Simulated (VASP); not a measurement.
CaSiH6:

```xyz
8
Lattice="-0.0112 3.7548 3.7905 3.7328 0.0644 3.7149 3.7963 3.7427 0.0009" Properties=species:S:1:pos:R:3 pbc="T T T"
Ca    3.6227    3.6804    3.7498
Si    0.0530    0.1162   -0.0468
H     1.6193    3.7474    3.7949
H     5.9536    3.8389    3.7399
H     3.7392    1.5153    3.7461
H     3.8181    5.9786    3.8157
H     3.7942    3.7226    1.5976
H     3.6900    3.7737    5.9324
```

```yaml
Program: VASP 6.6.1
Task: relaxation of cell and atoms
Functional: PBEsol
Potentials_or_basis: VASP PAW PBE potentials, release 64 (Ca_sv, Si, H)
Cutoff: 600 eV
k_mesh: 4 × 4 × 4
Occupations: fermi-dirac, width 0.05 eV
Spin: no spin polarisation
```

At the start: pressure 2.7 GPa; volume 13.14 Å³/atom.

Problem. Where does the relaxation end?

Solution. Over 29 steps the energy falls by 84.5 meV/atom and the volume is 13.20 Å³/atom (+0.5 %); space group P1 (No. 1, to 0.1 Å) before, Fm-3m (No. 225, to 0.1 Å).

The path:
| step | energy change (eV) | largest force (eV/Å) | pressure (GPa) | volume (Å³) |
| --- | --- | --- | --- | --- |
| 1 | 0.0000 | 5.7341 | 2.67 | 105.13 |
| 2 | -0.2110 | 3.9079 | 0.07 | 108.46 |
| 3 | -0.5594 | 1.0490 | 0.20 | 106.74 |
| 4 | -0.5596 | 1.0252 | 0.22 | 106.70 |
| 5 | -0.6349 | 0.4904 | -0.34 | 107.10 |
| 6 | -0.6408 | 0.4375 | -0.49 | 107.25 |
| 7 | -0.6612 | 0.2128 | -0.35 | 106.73 |
| 8 | -0.6645 | 0.1534 | -0.23 | 106.43 |
| 9 | -0.6687 | 0.1179 | -0.08 | 105.99 |
| 10 | -0.6699 | 0.1873 | 0.06 | 105.60 |
| 11 | -0.6729 | 0.0762 | 0.08 | 105.41 |
| 12 | -0.6734 | 0.0949 | 0.09 | 105.27 |
| 13 | -0.6749 | 0.0383 | 0.06 | 105.31 |
| 14 | -0.6749 | 0.0619 | 0.05 | 105.32 |
| 15 | -0.6754 | 0.0228 | 0.06 | 105.44 |
| 16 | -0.6754 | 0.0374 | 0.06 | 105.46 |
| 17 | -0.6757 | 0.0156 | 0.01 | 105.64 |
| 18 | -0.6757 | 0.0269 | -0.01 | 105.72 |
| 19 | -0.6758 | 0.0191 | -0.04 | 105.78 |
| 20 | -0.6758 | 0.0218 | -0.04 | 105.78 |
| 21 | -0.6759 | 0.0131 | -0.03 | 105.74 |
| 22 | -0.6760 | 0.0427 | 0.01 | 105.62 |
| 23 | -0.6761 | 0.0389 | 0.02 | 105.60 |
| 24 | -0.6762 | 0.0276 | 0.03 | 105.55 |
| 25 | -0.6762 | 0.0479 | 0.07 | 105.45 |
| 26 | -0.6762 | 0.0317 | 0.05 | 105.49 |
| 27 | -0.6763 | 0.0160 | 0.04 | 105.52 |
| 28 | -0.6763 | 0.0193 | 0.02 | 105.58 |
| 29 | -0.6764 | 0.0080 | 0.01 | 105.62 |

Final structure:
```
CELL_PARAMETERS angstrom
-0.00003 3.75266 3.75018
3.75283 -0.00027 3.75125
3.75136 3.75210 0.00010
ATOMIC_POSITIONS crystal
Ca 0.49973 0.50226 0.49702
Si 0.99977 0.00218 0.99713
H 0.78448 0.21148 0.21114
H 0.21481 0.79317 0.78285
H 0.21014 0.79017 0.21023
H 0.78937 0.21402 0.78400
H 0.20944 0.21606 0.78908
H 0.79013 0.78825 0.20534
```

Caveat: the PAW data sets were made with another functional, which shifts forces and pressure a little.

The PBEsol cell relaxation behind this (8 atoms in its input) took 11 min (wall time) on one MPI rank of Intel Xeon 6975P-C (Granite Rapids). Command: `mpirun -np 1 vasp_std > vasp.out`. The host was shared with other jobs.
